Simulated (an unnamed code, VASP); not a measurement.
This is a calculation of InSe for the unnamed code.

File input.yaml:

```yaml
crystal:
  lattice:
    - [2.0, 1.1547005384, 8.44]
    - [-2.0, 1.1547005384, 8.44]
    - [0.0, -2.3094010768, 8.44]
  atoms:
    - { symbol: In, position: [0.8886, 0.8886, 0.8886] }
    - { symbol: In, position: [0.0, 0.0, 0.0] }
    - { symbol: Se, position: [0.1719, 0.1719, 0.1719] }
    - { symbol: Se, position: [0.3835, 0.3835, 0.3835] }
hamiltonian:
  xc: pbe
  pseudopotentials: { kind: paw }
kpoints:
  mp_grid: { grid: [8, 8, 8] }
scf:
  occupations: { method: gaussian, width: 0.017 }
output:
  forces: true
  stress: true
  eigenvalues: true
```

Potentials or basis: unnamed-code PAW.

Run with:

```bash
$ dft run input.yaml --threads 2 --pin off --max-ram 5632MiB --backend cpu --events-out ev --progress --plain --runs-dir out
```

Question: Translate it to VASP 6.6.1. Potentials there: VASP PAW PBE potentials, release 64 (In_d, Se).

Answer: As run (the cutoff follows the program's own potentials):

The input INCAR:

```
PREC = Accurate
ENCUT = 520
EDIFF = 1E-6
ISMEAR = 0
SIGMA = 0.017
LREAL = F
LASPH = T
NELM = 60
ALGO = Normal
ISIF = 2
LWAVE = F
LCHARG = F
GGA = PE
NBANDS = 27
```

File KPOINTS:

```
regular mesh
0
Gamma
  8 8 8
```

POSCAR

```
InSe
1.0
    2.0000000000      1.1547005384      8.4400000000
   -2.0000000000      1.1547005384      8.4400000000
    0.0000000000     -2.3094010768      8.4400000000
In Se
2 2
Direct
    0.8886000000      0.8886000000      0.8886000000
    0.0000000000      0.0000000000      0.0000000000
    0.1719000000      0.1719000000      0.1719000000
    0.3835000000      0.3835000000      0.3835000000
```

Potentials or basis: VASP PAW PBE potentials, release 64 (In_d, Se).

Run with:

```sh
$ cat potpaw_PBE.64/In_d/POTCAR potpaw_PBE.64/Se/POTCAR > POTCAR
$ mpirun -np 1 vasp_std > vasp.out
```

Both were run:

|  | VASP | unnamed code | unnamed code less VASP |
| --- | --- | --- | --- |
| gap on the k mesh at the Fermi level (eV) | 0.43 | 0.44 | +0.013 |
| least direct gap on the mesh (eV) | 0.43 | 0.44 | +0.013 |
| pressure (GPa) | 2.8 | 2.7 | -0.04 |
| traceless stress, the component that is largest in VASP (GPa) | -0.80 | -0.80 | +0.005 |
| rms of the force components (eV/Å) | 0.187 | 0.178 | -0.0090 |

Atom by atom the forces differ by 0.009 eV/Å (rms over components). With one functional, cell and mesh, what is left measures potentials, basis and numerics. VASP's potentials hold 38 valence electrons a cell and the unnamed code's 58, so a difference there can come from the potentials and not from the codes.

Run times:

- unnamed code: 22 s of wall time on 2 threads of an Intel Xeon at 2.5 GHz (Skylake/Cascade Lake), started by `dft run input.yaml --threads 2 --pin off --max-ram 5632MiB --backend cpu --events-out ev --progress --plain --runs-dir out`.

Each time is that of a single run on a shared host, so it is rough. A time includes anything else that the run computed. The unnamed code was a development build.
